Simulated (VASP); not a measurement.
Input of a VASP 6.6.1 run:

INCAR

```
SYSTEM = GaAgI3
ALGO = Normal ; EDIFF = 1E-7
EDIFFG = -0.08 ; ENCUT = 500
GGA = PE ; GGA_COMPAT = .FALSE.
IBRION = 2 ; ISIF = 3
ISMEAR = 0 ; LASPH = .TRUE.
LCHARG = .FALSE. ; LREAL = .FALSE.
LWAVE = .FALSE. ; NELM = 120
NELMIN = 4 ; NSW = 36
PREC = Accurate ; SIGMA = 0.15
```

The input KPOINTS:

```
k-points
0
G
  3 3 2
  0 0 0
```

The input POSCAR:

```
GaAgI3
1.0
    5.3080198500      0.0000000000      0.0000000000
   -2.6540099200      4.5968800300      0.0000000000
    0.0000000000      0.0000000000      6.6327090800
Ga Ag I
1 1 3
Direct
    0.0000000000      0.0000000000      0.5000000000
    0.3333333300      0.6666666700      0.0000000000
    0.6666666700      0.3333333300      0.7449470200
    0.6666666700      0.3333333300      0.2550529800
    0.3333333300      0.6666666700      0.5000000000
```

Potentials or basis: VASP PAW PBE potentials, release 64 (Ga_d, Ag, I).

Run with:

```sh
$ cat potpaw_PBE.64/Ga_d/POTCAR potpaw_PBE.64/Ag/POTCAR potpaw_PBE.64/I/POTCAR > POTCAR
$ mpirun -np 1 vasp_std > vasp.out
```

(1) Predict the relaxed volume.

(2) Estimate the band gap on the k mesh.

(3) Estimate the relaxed cell.

## Answers

(1) 38.54 Å³/atom.

(2) zero (an odd number of electrons rules out a gap without spin polarisation).

(3) a = 6.012 Å, b = 6.012 Å, c = 6.156 Å, α = 90.00°, β = 90.00°, γ = 120.00°.

Caveat: the k points lie up to 0.51 Å⁻¹ apart in the final cell, too coarse for converged energies and pressures of a metal; the volume moved by over 15 % at a fixed basis, so the end points are rough; spin-orbit coupling is left out, which moves the levels of the heavy elements; an odd number of electrons without spin polarisation forces a metal; a magnetic or distorted state may lie lower.

The PBE cell relaxation behind this (5 atoms in its input) needed 4 min of wall time on one MPI rank of Intel Xeon (Emerald Rapids). The host was shared with other jobs, which can slow a run.
